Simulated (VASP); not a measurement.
# LiPr3N2 in VASP: notebook, part 2 of 2

VASP 6.6.1. Earlier steps stand in the parts before.

### Step 3. Relaxation of cell and atoms, PBE

This run uses another cell than the first one, of 24.04 Å³/atom.

Input file INCAR:

```
SYSTEM = LiPr3N2
PREC = Accurate ; ENCUT = 750
EDIFF = 1E-7 ; ISMEAR = 0
SIGMA = 0.2 ; LREAL = .False.
LASPH = .True. ; NELM = 200
ALGO = Normal ; ISIF = 3
LWAVE = .False. ; LCHARG = .False.
GGA = PE ; IBRION = 2
NSW = 36 ; EDIFFG = -0.08
GGA_COMPAT = .False. ; NELMIN = 4
LMAXMIX = 6
```

Input file KPOINTS:

```
Automatic mesh
0
Gamma
  4 4 3
  0 0 0
```

Input file POSCAR:

```
LiPr3N2
1.0
    5.1797187100      0.0000000000      0.0000000000
   -2.5898593600      4.4857679900      0.0000000000
    0.0000000000      0.0000000000      6.2081195300
Li Pr N
1 3 2
Direct
    0.0000000000      0.0000000000      0.0000000000
    0.5241303600      0.0000000000      0.0000000000
    0.0000000000      0.5241303600      0.0000000000
    0.4758696400      0.4758696400      0.0000000000
    0.3333333300      0.6666666700      0.5000000000
    0.6666666700      0.3333333300      0.5000000000
```

Potentials or basis: VASP PAW PBE potentials, release 64 (Li_sv, Pr_3, N), 4f in core.

Command:

```console
$ cat potpaw_PBE.64/Li_sv/POTCAR potpaw_PBE.64/Pr_3/POTCAR potpaw_PBE.64/N/POTCAR > POTCAR
$ mpirun -np 1 vasp_std > vasp.out
```

OUTCAR:

```text
SYSTEM = LiPr3N2
   PREC = Accurate
   ENCUT = 750
   EDIFF = 1E-7
   ISMEAR = 0
   LREAL = .False.
   LASPH = .True.
   NELM = 200
   ISIF = 3
   GGA = PE
   IBRION = 2
   NSW = 36
   EDIFFG = -0.08
   NELMIN = 4

 ion  position               nearest neighbor table
   1  0.000  0.000  0.000-   4 2.46   2 2.46   3 2.46   4 2.71   2 2.71   3 2.71
   2  0.524  0.000  0.000-   1 2.46   3 2.60   3 2.60   4 2.60   4 2.60   1 2.71
   3  0.000  0.524  0.000-   1 2.46   2 2.60   4 2.60   2 2.60   4 2.60   1 2.71
   4  0.476  0.476  0.000-   1 2.46   3 2.60   3 2.60   2 2.60   2 2.60   1 2.71
   5  0.333  0.667  0.500-
   6  0.667  0.333  0.500-

  LATTYP: Found a hexagonal cell.
 ALAT       =     5.1797187100
 C/A-ratio  =     1.1985437584

  Lattice vectors:

 A1 = (   5.1797187100,   0.0000000000,   0.0000000000)
 A2 = (  -2.5898593600,   4.4857679900,   0.0000000000)
 A3 = (   0.0000000000,   0.0000000000,   6.2081195300)

Analysis of symmetry for initial positions (statically):
=====================================================================
 Subroutine PRICEL returns:
 Original cell was already a primitive cell.

 Routine SETGRP: Setting up the symmetry group for a
 hexagonal supercell.

 Subroutine GETGRP returns: Found 12 space group operations
 (whereof 12 operations were pure point group operations)
 out of a pool of 24 trial point group operations.

The static configuration has the point symmetry D_3h.

Analysis of symmetry for dynamics (positions and initial velocities):
=====================================================================
 Subroutine PRICEL returns:
 Original cell was already a primitive cell.

 Routine SETGRP: Setting up the symmetry group for a
 hexagonal supercell.

 Subroutine GETGRP returns: Found 12 space group operations
 (whereof 12 operations were pure point group operations)
 out of a pool of 24 trial point group operations.

The dynamic configuration has the point symmetry D_3h.

 Subroutine INISYM returns: Found 12 space group operations
 (whereof 12 operations are pure point group operations),
 and found     1 'primitive' translations

----------------------------------------------------------------------------------------

                                     Primitive cell

  volume of cell :     144.2458

  direct lattice vectors                    reciprocal lattice vectors
     5.179718710  0.000000000  0.000000000     0.193060677  0.111463634  0.000000000
    -2.589859360  4.485767990  0.000000000     0.000000000  0.222927267  0.000000000
     0.000000000  0.000000000  6.208119530     0.000000000  0.000000000  0.161079373

  length of vectors
     5.179718710  5.179718715  6.208119530     0.222927268  0.222927267  0.161079373

  position of ions in fractional coordinates (direct lattice)
     0.000000000  0.000000000  0.000000000
     0.524130360  0.000000000  0.000000000
     0.000000000  0.524130360  0.000000000
     0.475869640  0.475869640  0.000000000
     0.333333330  0.666666670  0.500000000
     0.666666670  0.333333330  0.500000000

  ion indices of the primitive-cell ions
   primitive index   ion index
                 1           1
                 2           2
                 3           3
                 4           4
                 5           5
                 6           6

----------------------------------------------------------------------------------------

 KPOINTS: Automatic mesh

Automatic generation of k-mesh.
 Grid dimensions read from file:
 generate k-points for:    4    4    3

 Generating k-lattice:

  Cartesian coordinates                     Fractional coordinates (reciprocal lattice)
     0.048265169  0.027865908  0.000000000     0.250000000  0.000000000  0.000000000
     0.000000000  0.055731817  0.000000000     0.000000000  0.250000000  0.000000000
     0.000000000  0.000000000  0.053693124     0.000000000  0.000000000  0.333333333

  Length of vectors
     0.055731817  0.055731817  0.053693124

  Shift w.r.t. Gamma in fractional coordinates (k-lattice)
     0.000000000  0.000000000  0.000000000

 Subroutine IBZKPT returns following result:
 ===========================================

 Found      8 irreducible k-points:

 Following reciprocal coordinates:
            Coordinates               Weight
  0.000000  0.000000  0.000000      1.000000
  0.250000 -0.000000  0.000000      6.000000
  0.500000 -0.000000  0.000000      3.000000
  0.250000  0.250000  0.000000      6.000000
  0.000000  0.000000  0.333333      2.000000
  0.250000 -0.000000  0.333333     12.000000
  0.500000 -0.000000  0.333333      6.000000
  0.250000  0.250000  0.333333     12.000000
   k-points           NKPTS =      8   k-points in BZ     NKDIM =      8   number of bands    NBANDS=     27
   number of dos      NEDOS =    301   number of ions     NIONS =      6
   total plane-waves  NPLWV = 129024
   dimension x,y,z NGX =    48 NGY =   48 NGZ =   56
   dimension x,y,z NGXF=    96 NGYF=   96 NGZF=  112
   ions per type =               1   3   2
   NGX,Y,Z   is equivalent  to a cutoff of  15.41, 15.41, 15.00 a.u.
   NGXF,Y,Z  is equivalent  to a cutoff of  30.81, 30.81, 29.99 a.u.
 SYSTEM =  LiPr3N2
   PREC   = accura    normal or accurate (medium, high low for compatibility)
   ISTART =      0    job   : 0-new  1-cont  2-samecut
   ICHARG =      2    charge: 1-file 2-atom 10-const
   ISPIN  =      1    spin polarized calculation?
   LNONCOLLINEAR =      F non collinear calculations
   LSORBIT =      F    spin-orbit coupling
   LASPH  =      T    aspherical Exc in radial PAW
   ENCUT  =  750.0 eV  55.12 Ry    7.42 a.u.  11.57 11.57 13.86*2*pi/ulx,y,z
   NELM   =    200;   NELMIN=  4; NELMDL= -5     # of ELM steps
   EDIFF  = 0.1E-06   stopping-criterion for ELM
   LREAL  =      F    real-space projection
   EDIFFG = -.8E-01   stopping-criterion for IOM
   NSW    =     36    number of steps for IOM
   IBRION =      2    ionic relax: 0-MD 1-quasi-New 2-CG
   NFREE  =      1    steps in history (QN), initial steepest desc. (CG)
   ISIF   =      3    stress and relaxation
   ISYM   =      2    0-nonsym 1-usesym 2-fastsym
   POTIM  = 0.5000    time-step for ionic-motion
   TEBEG  =    0.0;   TEEND  =   0.0 temperature during run
   PSTRESS=    0.0 pullay stress
   NELECT =      46.0000    total number of electrons
   NUPDOWN=      -1.0000    fix difference up-down
   EMIN   =  10.00;   EMAX   =-10.00  energy-range for DOS
   EFERMI =   0.00;   METHOD = LEGACY
   ISMEAR =     0;   SIGMA  =   0.20  broadening in eV -4-tet -1-fermi 0-gaus
   EFERMI_NEDOS =   21; number of points for ismear=-14 and -15
   IALGO  =     38    algorithm
   IMIX   =      4    mixing-type and parameters
     AMIX     =   0.40;   BMIX     =  1.00
     AMIX_MAG =   1.60;   BMIX_MAG =  1.00
  volume/ion in A,a.u.               =      24.04       162.24
  Fermi-wavevector in a.u.,A,eV,Ry     =   1.118475  2.113612 17.020713  1.250987
  Thomas-Fermi vector in A             =   2.255107
   LORBIT       =      0    0 simple, 1 ext, 2 COOP (PROOUT), +10 PAW based schemes
   GGA     = PE    functional components
   LHFCALC =     F    Hartree Fock is set to
   AEXX    =    0.0000 exact exchange contribution
   IVDW    =     0    specifies the selected vdW correction
   LEPSILON=     F    determine dielectric tensor
   LRPA    =     F    only Hartree local field effects (RPA)
 conjugate gradient relaxation of ions
 non-spin polarized calculation
 Gauss-broadening in eV      SIGMA  =   0.20
  energy-cutoff  :      750.00
  volume of cell :      144.25
 maximum number of plane-waves:      6754
 NGX is ok and might be reduce to    48

--------------------------------------- Ionic step        1  -------------------------------------------

 number of electron      45.9999998 magnetization

 Free energy of the ion-electron system (eV)
  ---------------------------------------------------
  ext. energy  EPLUGINS =         0.00000000
  ---------------------------------------------------
  free energy    TOTEN  =       -13.51986976 eV

  energy without entropy =      -13.37578174  energy(sigma->0) =      -13.44782575

------------------------ aborting loop because EDIFF is reached ----------------------------------------

  FORCE on cell =-STRESS in cart. coord.  units (eV):
  Direction    XX          YY          ZZ          XY          YZ          ZX
  --------------------------------------------------------------------------------------
  -------------------------------------------------------------------------------------
  Total       33.4376481     33.4376482    -20.0856894     -0.0000000      0.0000000      0.0000000
  in kB      371.4011571    371.4011575   -223.0972778     -0.0000004      0.0000000      0.0000000
  external PRESSURE =     173.2350123 kB  Pullay stress =       0.0000000 kB
[... 598 lines left out ...]
     26       6.1531      0.00000
     27       6.5255      0.00000

[... ionic steps 4 to 15 ...]

--------------------------------------- Ionic step       16  -------------------------------------------

 number of electron      46.0000001 magnetization

------------------------ aborting loop because EDIFF is reached ----------------------------------------
[... 75 lines left out ...]
--------------------------------------- Ionic step       18  -------------------------------------------

 number of electron      46.0000007 magnetization

 Free energy of the ion-electron system (eV)
  ---------------------------------------------------
  ext. energy  EPLUGINS =         0.00000000
  ---------------------------------------------------
  free energy    TOTEN  =       -36.23455425 eV

  energy without entropy =      -36.19481108  energy(sigma->0) =      -36.21468266

 E-fermi :   3.3632     XC(G=0):  -9.5255

 val. band max:        3.1768332572   @ k =   0.0000   0.0000   0.0000
 cond. band min:       3.3730989623   @ k =   0.2500  -0.0000   0.0000
 fundamental gap:      0.1962657051
 Fermi energy:         3.3631743459
[... 271 lines left out ...]
  FREE ENERGIE OF THE ION-ELECTRON SYSTEM (eV)
  ---------------------------------------------------
  free  energy   TOTEN  =       -36.2345542459 eV

  energy  without entropy=      -36.1948110838  energy(sigma->0) =      -36.21468266

 reached required accuracy - stopping structural energy minimisation
```

Wall time 20 min (1 thread of Intel Xeon Platinum 8488C (Sapphire Rapids), shared host); peak memory 0.39 GiB.

Results:

```yaml
Free_energy: -36.2346 eV
Relaxed_volume: 22.67 Å³/atom
Relaxed_cell: a = 6.876 Å, b = 6.876 Å, c = 3.322 Å, α = 90.00°, β = 90.00°, γ = 120.00°
Space_group_after_relaxing_to_0.1_Å: P-62m (No. 189)
Energy_gained_by_relaxing: 3785.8 meV/atom
Ionic_steps: 18
Pressure_after_relaxing: -0.2 GPa
Largest_force_after_relaxing: 0.029 eV/Å
Band_gap_on_the_k_mesh: zero (bands 23 and 24 overlap by 1.08 eV)
```

Forces on the atoms (eV/Å):
```
Li   0.000  0.000  0.000
Pr  -0.029  0.000  0.000
Pr   0.014 -0.025  0.000
Pr   0.014  0.025  0.000
N    0.000  0.000  0.000
N    0.000  0.000  0.000
```

The path:
```csv
step,energy change (eV),largest force (eV/Å),pressure (GPa),volume (Å³)
1,0.0000,1.2068,17.32,144.25
2,-12.2081,0.3003,-7.36,194.73
3,-14.6320,0.5448,-10.95,211.73
4,-15.2194,0.8023,-14.60,235.94
5,-15.2258,0.6272,-12.00,217.60
6,-20.3802,0.4152,-6.84,154.37
7,-20.8420,0.5758,-10.74,165.59
8,-22.0380,0.2469,12.71,117.98
9,-22.4776,0.1172,1.56,131.60
10,-22.6667,0.1523,-0.16,133.89
11,-22.6700,0.1494,0.01,133.63
12,-22.6699,0.1498,-0.02,133.67
13,-22.6731,0.1410,0.04,133.68
14,-22.6815,0.1165,0.21,133.72
15,-22.6941,0.0771,0.50,133.79
16,-22.7074,0.0278,0.87,133.92
17,-22.7109,0.0289,0.56,134.50
18,-22.7147,0.0288,-0.23,136.00
```

Final structure:
```cif
data_structure
_symmetry_space_group_name_H-M 'P 1'
_symmetry_Int_Tables_number 1
_cell_length_a 6.8757
_cell_length_b 6.8757
_cell_length_c 3.3217
_cell_angle_alpha 90.000
_cell_angle_beta 90.000
_cell_angle_gamma 120.000
_cell_volume 136.00
loop_
_atom_site_label
_atom_site_type_symbol
_atom_site_fract_x
_atom_site_fract_y
_atom_site_fract_z
_atom_site_occupancy
Li1 Li 0.00000 0.00000 0.00000 1
Pr1 Pr 0.50942 0.00000 0.00000 1
Pr2 Pr 0.00000 0.50942 0.00000 1
Pr3 Pr 0.49058 0.49058 0.00000 1
N1 N 0.33333 0.66667 0.50000 1
N2 N 0.66667 0.33333 0.50000 1
```

Caveat: a cell axis changed by over 15 % at a fixed basis, so the end point is rough; spin-orbit coupling is left out, which moves the levels of the heavy elements; the 4f electrons are frozen in the core, so they carry no moment and show no levels; the run has no spin polarisation. Spin polarisation is off, so any magnetic state and its effect on volume and gap are missing.

The gap in the log of VASP goes by the Fermi energy; the results here count the filled bands.